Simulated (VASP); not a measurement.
# Be3ZnSe (Pm-3m) in VASP: a series of runs, part 2 of 2

VASP 6.6.1. The steps go on from the part before.

**4. Relaxation of cell and atoms, PBE**

This run uses another cell than the first one, of 13.23 Å³/atom.

INCAR

```
PREC = Accurate ; ENCUT = 600
EDIFF = 1E-7 ; ISMEAR = 0
SIGMA = 0.2 ; LREAL = F
LASPH = T ; NELM = 120
ALGO = Normal ; ISIF = 3
LWAVE = F ; LCHARG = F
GGA = PE ; IBRION = 2
NSW = 36 ; EDIFFG = -0.08
GGA_COMPAT = F ; NELMIN = 4
```

KPOINTS

```
regular mesh
0
Gamma
  4 4 4
```

POSCAR

```
Be3ZnSe
1.0
    4.0444051200      0.0000000000      0.0000000000
    0.0000000000      4.0444051200      0.0000000000
    0.0000000000      0.0000000000      4.0444051200
Be Zn Se
3 1 1
Direct
    0.5000000000      0.0000000000      0.0000000000
    0.0000000000      0.5000000000      0.0000000000
    0.0000000000      0.0000000000      0.5000000000
    0.5000000000      0.5000000000      0.5000000000
    0.0000000000      0.0000000000      0.0000000000
```

Potentials or basis: VASP PAW PBE potentials, release 64 (Be, Zn, Se).

Command:

```sh
> cat potpaw_PBE.64/Be/POTCAR potpaw_PBE.64/Zn/POTCAR potpaw_PBE.64/Se/POTCAR > POTCAR
> mpirun -np 1 vasp_std > vasp.out
```

OUTCAR:

```text
PREC = Accurate
   ENCUT = 600
   EDIFF = 1E-7
   ISMEAR = 0
   LREAL = F
   LASPH = T
   NELM = 120
   ISIF = 3
   GGA = PE
   IBRION = 2
   NSW = 36
   EDIFFG = -0.08
   NELMIN = 4

 ion  position               nearest neighbor table
   1  0.500  0.000  0.000-   5 2.02   5 2.02
   2  0.000  0.500  0.000-   5 2.02   5 2.02
   3  0.000  0.000  0.500-   5 2.02   5 2.02
   4  0.500  0.500  0.500-
   5  0.000  0.000  0.000-   1 2.02   2 2.02   3 2.02   3 2.02   2 2.02   1 2.02

  LATTYP: Found a simple cubic cell.
 ALAT       =     4.0444051200

  Lattice vectors:

 A1 = (   4.0444051200,   0.0000000000,   0.0000000000)
 A2 = (   0.0000000000,   4.0444051200,   0.0000000000)
 A3 = (   0.0000000000,   0.0000000000,   4.0444051200)

Analysis of symmetry for initial positions (statically):
=====================================================================
 Subroutine PRICEL returns:
 Original cell was already a primitive cell.

 Routine SETGRP: Setting up the symmetry group for a
[... 409 lines left out ...]
 cond. band min:       4.1089535494   @ k =   0.5000   0.0000   0.0000
 fundamental gap:      0.0808149333
 Fermi energy:         4.0703019238

 k-point     1 :       0.0000    0.0000    0.0000
  band No.  band energies     occupation
      1     -12.2195      2.00000
      2      -2.8989      2.00000
      3      -2.8989      2.00000
      4      -2.8989      2.00000
      5      -2.8194      2.00000
      6      -2.8194      2.00000
[... 167 lines left out ...]
      3      -3.4850      2.00000
      4      -3.4850      2.00000
      5      -2.7131      2.00000
      6      -2.7131      2.00000
[... 8 lines left out ...]
     15       7.1205      0.00000
     16       9.2738      0.00000

------------------------ aborting loop because EDIFF is reached ----------------------------------------

  FORCE on cell =-STRESS in cart. coord.  units (eV):
  Direction    XX          YY          ZZ          XY          YZ          ZX
  --------------------------------------------------------------------------------------
  -------------------------------------------------------------------------------------
  Total        0.3540733      0.3540733      0.3540733      0.0000000      0.0000000      0.0000000
  in kB        7.0162473      7.0162473      7.0162473      0.0000000      0.0000000      0.0000000
  external PRESSURE =       7.0162473 kB  Pullay stress =       0.0000000 kB

 VOLUME and BASIS-vectors are now :
 -----------------------------------------------------------------------------
  energy-cutoff  :      600.00
  volume of cell :       80.85
      direct lattice vectors                 reciprocal lattice vectors
     4.324138705 -0.000000000  0.000000000     0.231259927 -0.000000000 -0.000000000
     0.000000000  4.324138705  0.000000000     0.000000000  0.231259927  0.000000000
     0.000000000 -0.000000000  4.324138705    -0.000000000  0.000000000  0.231259927

 POSITION                                       TOTAL-FORCE (eV/Angst)
 -----------------------------------------------------------------------------------
      2.16207     -0.00000      0.00000        -0.000000      0.000000      0.000000
      0.00000      2.16207      0.00000        -0.000000      0.000000      0.000000
      0.00000     -0.00000      2.16207        -0.000000      0.000000      0.000000
      2.16207      2.16207      2.16207         0.000000     -0.000000      0.000000
      0.00000      0.00000      0.00000        -0.000000      0.000000      0.000000
 -----------------------------------------------------------------------------------
    total drift:                                0.000000      0.000000     -0.000000

  FREE ENERGIE OF THE ION-ELECTRON SYSTEM (eV)
  ---------------------------------------------------
  free  energy   TOTEN  =       -10.9257301081 eV

  energy  without entropy=      -10.8674513870  energy(sigma->0) =      -10.89659075

 reached required accuracy - stopping structural energy minimisation
```

OSZICAR:

```text
N       E                     dE             d eps       ncg     rms          rms(c)
DAV:   1     0.103281405062E+03    0.10328E+03   -0.12244E+04   320   0.173E+03
DAV:   2    -0.299374969675E+01   -0.10628E+03   -0.10468E+03   368   0.294E+02
DAV:   3    -0.104650692579E+02   -0.74713E+01   -0.73599E+01   456   0.764E+01
[... 18 lines left out ...]
DAV:   6    -0.109256176111E+02    0.10529E-02   -0.14728E-02   328   0.244E+00    0.689E-02
DAV:   7    -0.109257270260E+02   -0.10941E-03   -0.90252E-04   392   0.360E-01    0.324E-02
DAV:   8    -0.109257291028E+02   -0.20768E-05   -0.88011E-05   352   0.172E-01    0.129E-02
DAV:   9    -0.109257301278E+02   -0.10250E-05   -0.58210E-06   432   0.422E-02    0.556E-03
DAV:  10    -0.109257301081E+02    0.19733E-07   -0.89302E-07   336   0.911E-03
   2 F= -.10925730E+02 E0= -.10896591E+02  d E =-.704147E+00
```

CONTCAR:

```text
Be3ZnSe
   1.00000000000000
     4.3241387053265585   -0.0000000000000000    0.0000000000000000
     0.0000000000000000    4.3241387053265585    0.0000000000000000
     0.0000000000000000   -0.0000000000000000    4.3241387053265585
  Be              Zn              Se
     3     1     1
Direct
     0.5000000000000000    0.0000000000000000    0.0000000000000000
     0.0000000000000000    0.5000000000000000    0.0000000000000000
     0.0000000000000000    0.0000000000000000    0.5000000000000000
     0.5000000000000000    0.5000000000000000    0.5000000000000000
     0.0000000000000000    0.0000000000000000    0.0000000000000000

  0.00000000E+00  0.00000000E+00  0.00000000E+00
  0.00000000E+00  0.00000000E+00  0.00000000E+00
  0.00000000E+00  0.00000000E+00  0.00000000E+00
  0.00000000E+00  0.00000000E+00  0.00000000E+00
  0.00000000E+00  0.00000000E+00  0.00000000E+00
```

Wall time 16 s (1 thread of Intel Xeon 8481C, shared host); peak memory 0.19 GiB.

What came out:

* Free energy: -10.9257 eV
* Relaxed volume: 16.17 Å³/atom
* Relaxed cell: a = 4.324 Å, b = 4.324 Å, c = 4.324 Å, α = 90.00°, β = 90.00°, γ = 90.00°
* Space group after relaxing (to 0.1 Å): Pm-3m (No. 221)
* Energy gained by relaxing: 140.8 meV/atom
* Ionic steps: 2
* Pressure after relaxing: 0.7 GPa
* Band gap on the k mesh: zero (bands 12 and 13 overlap by 2.81 eV)

Step by step:
```tsv
step	energy change (eV)	largest force (eV/Å)	pressure (GPa)	volume (Å³)
1	0.0000	0.0000	17.36	66.16
2	-0.7041	0.0000	0.70	80.85
```

Final structure:
```
Be Zn Se
1.0
     4.32414    0.00000    0.00000
     0.00000    4.32414    0.00000
     0.00000    0.00000    4.32414
Be Zn Se
3 1 1
Direct
  0.50000 0.00000 0.00000
  0.00000 0.50000 0.00000
  0.00000 0.00000 0.50000
  0.50000 0.50000 0.50000
  0.00000 0.00000 0.00000
```

Levels at points of the mesh, in eV from the Fermi level:
```csv
k point,band 10,band 11,band 12,band 13,band 14,band 15
"(0.00, 0.00, 0.00)",-5.34,-0.74,-0.74,1.73,1.73,1.73
"(0.50, 0.00, 0.00)",-2.68,-2.26,-0.07,0.04,0.04,1.67
"(0.50, 0.50, 0.00)",-4.64,-0.35,0.45,0.45,1.15,1.15
"(0.50, 0.50, 0.50)",-3.07,-3.07,-3.07,-2.36,3.05,3.05
```

Caveat: the k points lie up to 0.36 Å⁻¹ apart in the final cell, too coarse for converged energies and pressures of a metal; the volume moved by over 15 % at a fixed basis, so the end points are rough.

**5. The runs side by side**

```tsv
task	cell	gap on the mesh (eV)	pressure (GPa)
relaxation of cell and atoms	relaxed from a = 4.227 Å, 5 atoms, atomic positions A	none	0.5
single point	a = 4.227 Å, 5 atoms, atomic positions A	none	0.4
relaxation of cell and atoms	relaxed from a = 4.044 Å, 5 atoms, atomic positions B	none	0.7
```

Alike in all rows: level PBE; potentials or basis VASP PAW PBE potentials, release 64 (Be, Zn, Se); no spin polarisation; k mesh 4 × 4 × 4; cutoff (eV) 600; smearing gaussian 0.2 eV.

Caveats: all runs use coarse meshes; the relaxation stopped at its first step, so nothing moved (at least some runs); the volume moved by over 15 % at a fixed basis, so the end points are rough (at least some runs).

Absolute energies hang on the potentials; compare differences alone.

The gap in the log of VASP goes by the Fermi energy; the results here count the filled bands.